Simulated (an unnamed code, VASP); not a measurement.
**Hf6F in VASP and in the unnamed code**

Contents of INCAR:

```
SYSTEM = Hf6F
  PREC = Accurate
  ENCUT = 600
  EDIFF = 1E-7
  ISMEAR = 0
  SIGMA = 0.2
  LREAL = .FALSE.
  LASPH = .TRUE.
  NELM = 80
  ALGO = Fast
  ISIF = 3
  LWAVE = .FALSE.
  LCHARG = .FALSE.
  GGA = PE
  IBRION = 2
  NSW = 80
  EDIFFG = -0.025
```

KPOINTS

```
Automatic mesh
0
G
  4 6 6
  0 0 0
```

File POSCAR:

```
Hf6F
1.0
   -0.0195434126      0.0717230603      5.0647996629
    5.7734636772      0.0037625103     -0.0212044640
   -2.8834734091      4.7754711145      0.0779954732
Hf F
6 1
Direct
    0.7370183940      0.3490451226      0.3389824200
    0.2508685364      0.6672491715      0.6746934262
    0.2856321085      0.3346559480     -0.0026328665
    0.7383855943      0.0138406374      0.6780034811
    0.2710633542      0.9885512986      0.3346126544
    0.7249532198      0.6492285578     -0.0022382681
   -0.0079212073      0.9974292642     -0.0214208472
```

Input for the unnamed code:

```yaml
crystal:
  lattice:
    - [-0.0195434126, 0.0717230603, 5.0647996629]
    - [5.7734636772, 0.0037625103, -0.021204464]
    - [-2.8834734091, 4.7754711145, 0.0779954732]
  atoms:
    - { symbol: Hf, position: [0.737018394, 0.3490451226, 0.33898242] }
    - { symbol: Hf, position: [0.2508685364, 0.6672491715, 0.6746934262] }
    - { symbol: Hf, position: [0.2856321085, 0.334655948, -0.0026328665] }
    - { symbol: Hf, position: [0.7383855943, 0.0138406374, 0.6780034811] }
    - { symbol: Hf, position: [0.2710633542, 0.9885512986, 0.3346126544] }
    - { symbol: Hf, position: [0.7249532198, 0.6492285578, -0.0022382681] }
    - { symbol: F, position: [-0.0079212073, 0.9974292642, -0.0214208472] }
basis:
  ecutwfc: 420
kpoints:
  mp_grid: { grid: [4, 6, 6] }
hamiltonian:
  xc: pbe
scf:
  occupations: { method: gaussian, width: 0.2 }
  lower_state_search: "off"
output:
  forces: true
  stress: true
  eigenvalues: true
relax:
  adjacent_minimum: "off"
  f_tol: 0.025
  max_steps: 60
  cell: { stress_tol: 0.25 }
```

Change from the starting cell: cell x1, atoms moved at random (sigma 0.05 Å) and cell strained at random (1.5 %), then relaxed without symmetry.

Alike in both runs: task relaxation of cell and atoms; functional PBE; k mesh 4 × 6 × 6; occupations gaussian, width 0.2 eV; no spin polarisation.

|  | VASP | unnamed code |
| --- | --- | --- |
| version | VASP 6.6.1 | unnamed code |
| potentials or method | VASP PAW PBE potentials, release 64 (Hf_pv, F) | scalar-relativistic, plane waves, PAW |
| plane-wave cutoff (eV) | 600 | 420 |
| valence electrons in the cell | 67 | 163 |

|  | VASP | unnamed code | unnamed code less VASP |
| --- | --- | --- | --- |
| gap on the k mesh at the Fermi level, each at its own relaxed structure (eV) | none | none | - |
| relaxed volume (Å³/atom) | 20.11 | 20.23 | +0.120 |
| relaxed length of the cell vector where the two differ most in proportion (Å) | 5.175 | 5.190 | +0.0151 |

A gap of «none» marks a metal or a gap that the smearing closes. VASP's potentials hold 67 valence electrons a cell and the unnamed code's 163, so a difference there can come from the potentials and not from the codes.

Neither program's run includes spin-orbit coupling.

Cost of the runs:

|  | VASP | unnamed code |
| --- | --- | --- |
| wall time | not given | 7.0 min |
| run on | 1 core | 1 thread |
| processor | virtual AMD Turin | Intel Xeon 6975P-C (Granite Rapids) |
| launch command | `mpirun -np 1 vasp_std > vasp.out` | `dft run input.yaml --threads 1 --pin off --max-ram 2560MiB --backend cpu --events-out ev --progress --plain --runs-dir out` |

Each time is that of a single run on a shared host, so it is rough. The unnamed code's time covers its whole relaxation, of 6 steps. The unnamed code was a development build.
